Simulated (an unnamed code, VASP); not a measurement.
Two plane-wave programs on ZnO

INCAR

```
SYSTEM = ZnO
PREC = Accurate
ENCUT = 520
EDIFF = 1E-8
ISMEAR = -1
SIGMA = 0.01
LREAL = .False.
LASPH = .True.
NELM = 120
ALGO = Normal
ISIF = 2
LWAVE = .False.
LCHARG = .False.
LEFG = .True.
NBANDS = 26
GGA_COMPAT = .False.
```

The input KPOINTS:

```
Automatic mesh
0
Gamma
  8 8 5
  0 0 0
```

The input POSCAR:

```
ZnO
1.0
    3.2493987239      0.0162469936      0.0162469936
   -1.6106290527      2.8059383451      0.0059468124
    0.0260190000      0.0260190000      5.2038000000
Zn O
2 2
Direct
    0.3333333333      0.6666666667      0.0000000000
    0.6666666667      0.3333333333      0.5000000000
    0.3333333333      0.6666666667      0.3821000000
    0.6666666667      0.3333333333      0.8821000000
```

Input for the unnamed code:

```yaml
crystal:
  lattice:
    - [3.2493987239, 0.0162469936, 0.0162469936]
    - [-1.6106290527, 2.8059383451, 0.0059468124]
    - [0.026019, 0.026019, 5.2038]
  atoms:
    - { symbol: Zn, position: [0.3333333333, 0.6666666667, 0.0] }
    - { symbol: Zn, position: [0.6666666667, 0.3333333333, 0.5] }
    - { symbol: O, position: [0.3333333333, 0.6666666667, 0.3821] }
    - { symbol: O, position: [0.6666666667, 0.3333333333, 0.8821] }
kpoints:
  mp_grid: { grid: [8, 8, 5] }
scf:
  occupations: { method: fermi_dirac, width: 0.01 }
hamiltonian:
  xc: lda
  pseudopotentials: { kind: paw }
output:
  forces: true
  stress: true
  eigenvalues: true
  efg: { contact_densities: true }
  write_density: true
  write_potential: true
  elf: true
  volumetric_format: npy
```

Change from the starting cell: equal xy, yz and zx shear strains of +1 %, PAW files.

Alike in both runs: task electric field gradients; functional LDA; k mesh 8 × 8 × 5; occupations fermi-dirac, width 0.01 eV; no spin polarisation.

|  | VASP | unnamed code |
| --- | --- | --- |
| version | VASP 6.6.1 | unnamed code |
| potentials or method | VASP PAW LDA potentials, release 64 (Zn, O) | PAW with the unnamed code's default frozen-core files, scalar-relativistic |
| plane-wave cutoff (eV) | 520 | 420 |
| valence electrons in the cell | 36 | 36 |

The unnamed code gave:

* gap on the k mesh at the Fermi level (eV): 0.72
* pressure (GPa): -7.0
* traceless stress, the component that is largest in VASP (GPa): -0.85
* rms of the force components (eV/Å): 0.051
* size of Vzz on the site where it differs most (V/Å²): 8.0

Problem. What did VASP give for the same quantities?

Solution. gap on the k mesh at the Fermi level (eV): 0.73; pressure (GPa): -6.0; traceless stress, the component that is largest in VASP (GPa): -0.89; rms of the force components (eV/Å): 0.055; size of Vzz on the site where it differs most (V/Å²): 8.6.

LDA's correlation is that of Perdew and Zunger in VASP and of Perdew and Wang (1992) in the unnamed code. Atom by atom the forces differ by 0.004 eV/Å (rms over components).

Run times:

- unnamed code: 10 s of wall time on 1 thread of an Intel Xeon 6975P-C (Granite Rapids), started by `dft run input.yaml --threads 1 --pin off --max-ram 4096MiB --backend cpu --events-out ev --progress --plain --runs-dir out`.

Each run was timed once on a host shared with other jobs, which can slow it. A time includes anything else that the run computed. The unnamed code was a development build.
